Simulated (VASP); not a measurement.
# Pb (Fm-3m) in VASP: further runs

Runs on Pb. Level: LDA. Tasks: single point, relaxation of cell and atoms.

All numbers are computed with VASP 6.6.1; they aren't measurements. Logs are shortened: lines on timing, memory, paths and dates and some standing lists are left out, and cuts for length are marked.

## (1) The cell of the first run

It takes space group Fm-3m (No. 225, cubic). The conventional cell has a = 4.482 Å, b = 4.482 Å, c = 4.482 Å, α = 90.00°, β = 90.00°, γ = 90.00°. Pb (site symmetry m-3m) has 12 Pb at 3.17 Å within 4.2 Å.

## (2) Single point, LDA

The input, INCAR:

```
PREC = Accurate ; ENCUT = 500
EDIFF = 1E-6 ; ISMEAR = 0
SIGMA = 0.1 ; LREAL = False
LASPH = True ; NELM = 120
ALGO = Normal ; ISIF = 2
LWAVE = False ; LCHARG = True
GGA = CA ; LELF = True
LVHAR = True ; NBANDS = 13
GGA_COMPAT = False
```

The input, KPOINTS:

```
Automatic mesh
0
Gamma
  16 16 16
```

The input, POSCAR:

```
Pb
1.0
    0.0000000000      2.2409851688      2.2409851688
    2.2409851688      0.0000000000      2.2409851688
    2.2409851688      2.2409851688      0.0000000000
Pb
1
Direct
    0.0000000000      0.0000000000      0.0000000000
```

Potentials or basis: VASP PAW LDA potentials, release 64 (Pb_d).

On the command line:

```console
> cat potpaw_LDA.64/Pb_d/POTCAR > POTCAR
> mpirun -np 1 vasp_std > vasp.out
```

OUTCAR:

```text
PREC = Accurate
   ENCUT = 500
   EDIFF = 1E-6
   ISMEAR = 0
   LREAL = False
   LASPH = True
   NELM = 120
   ISIF = 2
   GGA = CA

 ion  position               nearest neighbor table
   1  0.000  0.000  0.000-

  LATTYP: Found a face centered cubic cell.
 ALAT       =     4.4819703376

  Lattice vectors:

 A1 = (   0.0000000000,   2.2409851688,   2.2409851688)
 A2 = (   2.2409851688,   0.0000000000,   2.2409851688)
 A3 = (   2.2409851688,   2.2409851688,   0.0000000000)

Analysis of symmetry for initial positions (statically):
=====================================================================
 Subroutine PRICEL returns:
 Original cell was already a primitive cell.

 Routine SETGRP: Setting up the symmetry group for a
 face centered cubic supercell.

 Subroutine GETGRP returns: Found 48 space group operations
 (whereof 48 operations were pure point group operations)
 out of a pool of 48 trial point group operations.

The static configuration has the point symmetry O_h .

Analysis of symmetry for dynamics (positions and initial velocities):
=====================================================================
 Subroutine PRICEL returns:
 Original cell was already a primitive cell.

 Routine SETGRP: Setting up the symmetry group for a
 face centered cubic supercell.

 Subroutine GETGRP returns: Found 48 space group operations
 (whereof 48 operations were pure point group operations)
 out of a pool of 48 trial point group operations.

The dynamic configuration has the point symmetry O_h .

 Subroutine INISYM returns: Found 48 space group operations
 (whereof 48 operations are pure point group operations),
 and found     1 'primitive' translations

----------------------------------------------------------------------------------------

                                     Primitive cell

  volume of cell :      22.5085

  direct lattice vectors                    reciprocal lattice vectors
     0.000000000  2.240985169  2.240985169    -0.223116158  0.223116158  0.223116158
     2.240985169  0.000000000  2.240985169     0.223116158 -0.223116158  0.223116158
     2.240985169  2.240985169  0.000000000     0.223116158  0.223116158 -0.223116158

  length of vectors
     3.169231619  3.169231619  3.169231619     0.386448521  0.386448521  0.386448521

  position of ions in fractional coordinates (direct lattice)
     0.000000000  0.000000000  0.000000000

  ion indices of the primitive-cell ions
   primitive index   ion index
                 1           1

----------------------------------------------------------------------------------------

 KPOINTS: Automatic mesh

Automatic generation of k-mesh.
 Grid dimensions read from file:
 generate k-points for:   16   16   16

 Generating k-lattice:

  Cartesian coordinates                     Fractional coordinates (reciprocal lattice)
    -0.013944760  0.013944760  0.013944760     0.062500000  0.000000000  0.000000000
     0.013944760 -0.013944760  0.013944760     0.000000000  0.062500000  0.000000000
     0.013944760  0.013944760 -0.013944760     0.000000000  0.000000000  0.062500000

  Length of vectors
     0.024153033  0.024153033  0.024153033

  Shift w.r.t. Gamma in fractional coordinates (k-lattice)
     0.000000000  0.000000000  0.000000000

 Subroutine IBZKPT returns following result:
 ===========================================

 Found    145 irreducible k-points:

 Following reciprocal coordinates:
            Coordinates               Weight
  0.000000  0.000000  0.000000      1.000000
  0.062500  0.000000  0.000000      8.000000
  0.125000  0.000000  0.000000      8.000000
  0.187500  0.000000  0.000000      8.000000
  0.250000  0.000000  0.000000      8.000000
  0.312500  0.000000  0.000000      8.000000
[... 16 lines left out ...]
 -0.125000  0.062500  0.000000     24.000000
 -0.062500  0.062500  0.000000     12.000000
 [... further k-points ...]
   k-points           NKPTS =    145   k-points in BZ     NKDIM =    145   number of bands    NBANDS=     13
   number of dos      NEDOS =    301   number of ions     NIONS =      1
   total plane-waves  NPLWV =  13824
   dimension x,y,z NGX =    24 NGY =   24 NGZ =   24
   dimension x,y,z NGXF=    48 NGYF=   48 NGZF=   48
   ions per type =               1
   NGX,Y,Z   is equivalent  to a cutoff of  12.59, 12.59, 12.59 a.u.
   NGXF,Y,Z  is equivalent  to a cutoff of  25.18, 25.18, 25.18 a.u.
 SYSTEM =  unknown system
   PREC   = accura    normal or accurate (medium, high low for compatibility)
   ISTART =      0    job   : 0-new  1-cont  2-samecut
   ICHARG =      2    charge: 1-file 2-atom 10-const
   ISPIN  =      1    spin polarized calculation?
   LNONCOLLINEAR =      F non collinear calculations
   LSORBIT =      F    spin-orbit coupling
   LASPH  =      T    aspherical Exc in radial PAW
   ENCUT  =  500.0 eV  36.75 Ry    6.06 a.u.   5.78  5.78  5.78*2*pi/ulx,y,z
   NELM   =    120;   NELMIN=  2; NELMDL= -5     # of ELM steps
   EDIFF  = 0.1E-05   stopping-criterion for ELM
   LREAL  =      F    real-space projection
   EDIFFG = 0.1E-04   stopping-criterion for IOM
   NSW    =      0    number of steps for IOM
   IBRION =     -1    ionic relax: 0-MD 1-quasi-New 2-CG
   NFREE  =      0    steps in history (QN), initial steepest desc. (CG)
   ISIF   =      2    stress and relaxation
   ISYM   =      2    0-nonsym 1-usesym 2-fastsym
   POTIM  = 0.5000    time-step for ionic-motion
   TEBEG  =    0.0;   TEEND  =   0.0 temperature during run
   PSTRESS=    0.0 pullay stress
   NELECT =      14.0000    total number of electrons
   NUPDOWN=      -1.0000    fix difference up-down
   EMIN   =  10.00;   EMAX   =-10.00  energy-range for DOS
   EFERMI =   0.00;   METHOD = LEGACY
   ISMEAR =     0;   SIGMA  =   0.10  broadening in eV -4-tet -1-fermi 0-gaus
   EFERMI_NEDOS =   21; number of points for ismear=-14 and -15
   IALGO  =     38    algorithm
   IMIX   =      4    mixing-type and parameters
     AMIX     =   0.40;   BMIX     =  1.00
     AMIX_MAG =   1.60;   BMIX_MAG =  1.00
  volume/ion in A,a.u.               =      22.51       151.89
  Fermi-wavevector in a.u.,A,eV,Ry     =   1.397447  2.640791 26.570229  1.952857
  Thomas-Fermi vector in A             =   2.520702
   LORBIT       =      0    0 simple, 1 ext, 2 COOP (PROOUT), +10 PAW based schemes
   GGA     = CA    functional components
   LHFCALC =     F    Hartree Fock is set to
   AEXX    =    0.0000 exact exchange contribution
   IVDW    =     0    specifies the selected vdW correction
   LEPSILON=     F    determine dielectric tensor
   LRPA    =     F    only Hartree local field effects (RPA)
 non-spin polarized calculation
 Gauss-broadening in eV      SIGMA  =   0.10
  energy-cutoff  :      500.00
  volume of cell :       22.51
 maximum number of plane-waves:       588
   NGX = 11   NGY = 11   NGZ = 11

 number of electron      14.0000001 magnetization

 Free energy of the ion-electron system (eV)
  ---------------------------------------------------
  ext. energy  EPLUGINS =         0.00000000
  ---------------------------------------------------
  free energy    TOTEN  =        -3.84678081 eV

  energy without entropy =       -3.84323504  energy(sigma->0) =       -3.84500793

 E-fermi :  11.1306     XC(G=0): -11.9622

 val. band max:       11.1245755443   @ k =   0.3750   0.1875   0.0625
 cond. band min:      11.1446998438   @ k =  -0.3750   0.2500   0.0000
 fundamental gap:      0.0201242994
 Fermi energy:        11.1306399467

 k-point     1 :       0.0000    0.0000    0.0000
  band No.  band energies     occupation
      1      -6.5154      2.00000
      2      -6.5154      2.00000
      3      -6.5154      2.00000
      4      -6.1755      2.00000
      5      -6.1755      2.00000
      6      -3.2841      2.00000
      7      20.6917      0.00000
      8      20.7364      0.00000
      9      20.7364      0.00000
     10      20.7364      0.00000
     11      25.9799      0.00000
     12      25.9799      0.00000
     13      26.0057      0.00000

 k-point     2 :       0.0625    0.0000    0.0000
  band No.  band energies     occupation
      1      -6.5182      2.00000
      2      -6.5023      2.00000
      3      -6.5023      2.00000
      4      -6.1774      2.00000
      5      -6.1774      2.00000
      6      -3.1835      2.00000
      7      19.4944      0.00000
      8      20.6353      0.00000
      9      20.6353      0.00000
     10      20.7256      0.00000
     11      25.8988      0.00000
     12      26.1008      0.00000
     13      26.1008      0.00000

 k-point     3 :       0.1250    0.0000    0.0000
  band No.  band energies     occupation
      1      -6.5291      2.00000
      2      -6.4699      2.00000
      3      -6.4699      2.00000
      4      -6.1775      2.00000
      5      -6.1775      2.00000
      6      -2.8776      2.00000
      7      17.1674      0.00000
      8      20.3537      0.00000
      9      20.3537      0.00000
     10      20.7907      0.00000
     11      25.3761      0.00000
     12      26.2121      0.00000
     13      26.2121      0.00000
[... 305 lines left out ...]
 k-point    23 :      -0.1250    0.0625    0.0000
  band No.  band energies     occupation
      1      -6.5394      2.00000
      2      -6.4498      2.00000
      3      -6.4431      2.00000
      4      -6.2070      2.00000
      5      -6.1467      2.00000
      6      -2.6369      2.00000
      7      16.3619      0.00000
      8      18.4180      0.00000
      9      21.0717      0.00000
     10      21.3257      0.00000
     11      24.3897      0.00000
     12      25.5289      0.00000
     13      26.2624      0.00000

 k-point    24 :      -0.0625    0.0625    0.0000
  band No.  band energies     occupation
      1      -6.5272      2.00000
      2      -6.4861      2.00000
      3      -6.4741      2.00000
      4      -6.1942      2.00000
      5      -6.1652      2.00000
      6      -3.0144      2.00000
      7      18.5896      0.00000
      8      19.1567      0.00000
      9      21.0087      0.00000
     10      21.0362      0.00000
     11      25.2498      0.00000
     12      26.0029      0.00000
     13      26.4441      0.00000

 [... further k-points ...]

------------------------ aborting loop because EDIFF is reached ----------------------------------------

  FORCE on cell =-STRESS in cart. coord.  units (eV):
  Direction    XX          YY          ZZ          XY          YZ          ZX
  --------------------------------------------------------------------------------------
  -------------------------------------------------------------------------------------
  Total        3.5560254      3.5560254      3.5560254      0.0000000     -0.0000000      0.0000000
  in kB      253.1211836    253.1211836    253.1211836      0.0000000     -0.0000000      0.0000000
  external PRESSURE =     253.1211836 kB  Pullay stress =       0.0000000 kB

 VOLUME and BASIS-vectors are now :
 -----------------------------------------------------------------------------
  energy-cutoff  :      500.00
  volume of cell :       22.51
      direct lattice vectors                 reciprocal lattice vectors
     0.000000000  2.240985169  2.240985169    -0.223116158  0.223116158  0.223116158
     2.240985169  0.000000000  2.240985169     0.223116158 -0.223116158  0.223116158
     2.240985169  2.240985169  0.000000000     0.223116158  0.223116158 -0.223116158

 POSITION                                       TOTAL-FORCE (eV/Angst)
 -----------------------------------------------------------------------------------
      0.00000      0.00000      0.00000         0.000000      0.000000      0.000000
 -----------------------------------------------------------------------------------
    total drift:                               -0.000000      0.000000     -0.000000

  FREE ENERGIE OF THE ION-ELECTRON SYSTEM (eV)
  ---------------------------------------------------
  free  energy   TOTEN  =        -3.8467808125 eV

  energy  without entropy=       -3.8432350380  energy(sigma->0) =       -3.84500793
```

Run time: 18 s. Hardware: 1 thread of Intel Xeon 8481C, shared host; peak memory 0.15 GiB.

What came out:

* Free energy: -3.8468 eV
* Pressure: 25.3 GPa
* Band gap on the k mesh: zero (bands 7 and 8 overlap by 12.03 eV)

Levels at points of the mesh, in eV from the Fermi level:
| k point | band 3 | band 4 | band 5 | band 6 | band 7 | band 8 | band 9 | band 10 | band 11 | band 12 |
| --- | --- | --- | --- | --- | --- | --- | --- | --- | --- | --- |
| (0.00, 0.00, 0.00) | -17.65 | -17.31 | -17.31 | -14.41 | 9.56 | 9.61 | 9.61 | 9.61 | 14.85 | 14.85 |
| (0.50, 0.00, 0.00) | -17.63 | -17.00 | -17.00 | -8.65 | -6.11 | 7.08 | 7.08 | 9.06 | 12.50 | 13.09 |
| (0.50, 0.50, 0.00) | -17.02 | -16.93 | -16.93 | -6.44 | -4.85 | 2.09 | 2.09 | 6.40 | 7.71 | 19.56 |

Caveat: the cell stands under pressure; spin-orbit coupling is left out, which moves the levels of the heavy elements.

(Part 1 of 2 ends here.)

The gap in the log of VASP goes by the Fermi energy; the results here count the filled bands.